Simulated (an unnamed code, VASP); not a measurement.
One calculation of WS2, two programs

File INCAR:

```
SYSTEM = WS2
  ALGO = Normal
  DIPOL = 0.5 0.5 0.500
  EDIFF = 1E-6
  ENCUT = 400
  GGA = PS
  GGA_COMPAT = .False.
  IDIPOL = 3
  ISIF = 2
  ISMEAR = 0
  LASPH = .True.
  LCHARG = .False.
  LDIPOL = .True.
  LMAXMIX = 4
  LORBIT = 11
  LORBMOM = .True.
  LREAL = .False.
  LSORBIT = .True.
  LWAVE = .False.
  MAGMOM = 0 0 0 0 0 0 0 0 0
  NBANDS = 39
  NELM = 200
  NELMDL = -8
  PREC = Accurate
  SIGMA = 0.03
```

Contents of KPOINTS:

```
k-points
0
Gamma
  12 12 1
  0 0 0
```

Contents of POSCAR:

```
WS2
1.0
    3.1307378767      0.0000000000      0.0000000000
   -1.5653689383      2.7112985338      0.0000000000
    0.0000000000      0.0000000000     19.1408872457
S W
2 1
Direct
    0.6666666667      0.3333333333      0.4179534573
    0.6666666667      0.3333333333      0.5820465427
    0.3333333333      0.6666666667      0.5000000000
```

Input for the unnamed code:

```yaml
crystal:
  lattice:
    - [3.1307378767, 0.0, 0.0]
    - [-1.5653689383, 2.7112985338, 0.0]
    - [0.0, 0.0, 19.1408872457]
  atoms:
    - { symbol: S, position: [0.6666666667, 0.3333333333, 0.4179534573] }
    - { symbol: W, position: [0.3333333333, 0.6666666667, 0.5] }
    - { symbol: S, position: [0.6666666667, 0.3333333333, 0.5820465427] }
basis:
  ecutwfc: 420
kpoints:
  mp_grid: { grid: [12, 12, 1] }
hamiltonian:
  xc: pbesol
  pseudopotentials: { kind: paw_fr, paw: { folder: soft_1 } }
scf:
  occupations: { method: gaussian, width: 0.03 }
  n_extra_bands: 14
  max_iter: 160
output:
  forces: true
  eigenvalues: true
  write_density: true
  write_potential: true
  elf: true
  volumetric_format: npy
magnetization:
  noncollinear: true
  spin_orbit: true
efield:
  axis: 3
  dipole_correction: true
```

Alike in both runs: task single point; functional PBEsol; k mesh 12 × 12 × 1; occupations gaussian, width 0.03 eV; non-collinear spin, spin-orbit coupling.

|  | VASP | unnamed code |
| --- | --- | --- |
| version | VASP 6.6.1 | unnamed code |
| potentials or method | VASP PAW PBE potentials, release 64 (S, W_sv) | plane waves, PAW |
| plane-wave cutoff (eV) | 400 | 420 |
| valence electrons in the cell | 26 | 26 |

VASP gave:

* rms of the force components (eV/Å): 0.041

Task: Estimate the unnamed code's values.

Result: rms of the force components (eV/Å): 0.019.

VASP's potentials were made for PBE, not for PBEsol, and the unnamed code warns of the same on its side.

How long it took:

|  | unnamed code | VASP |
| --- | --- | --- |
| wall time | 10 s | not given |
| run on | 4 threads | 1 core |
| processor | Intel Xeon Platinum 8488C (Sapphire Rapids) | virtual AMD Turin |
| launch command | `dft run input.yaml --threads 4 --pin off --max-ram 10240MiB --backend cpu --events-out ev --progress --plain --runs-dir out` | `mpirun -np 1 vasp_ncl > vasp.out` |

Each time is that of a single run on a host shared with other jobs, which can slow it. A run may also have computed things that aren't shown. The unnamed code was a development build. These times show the scale of the cost.
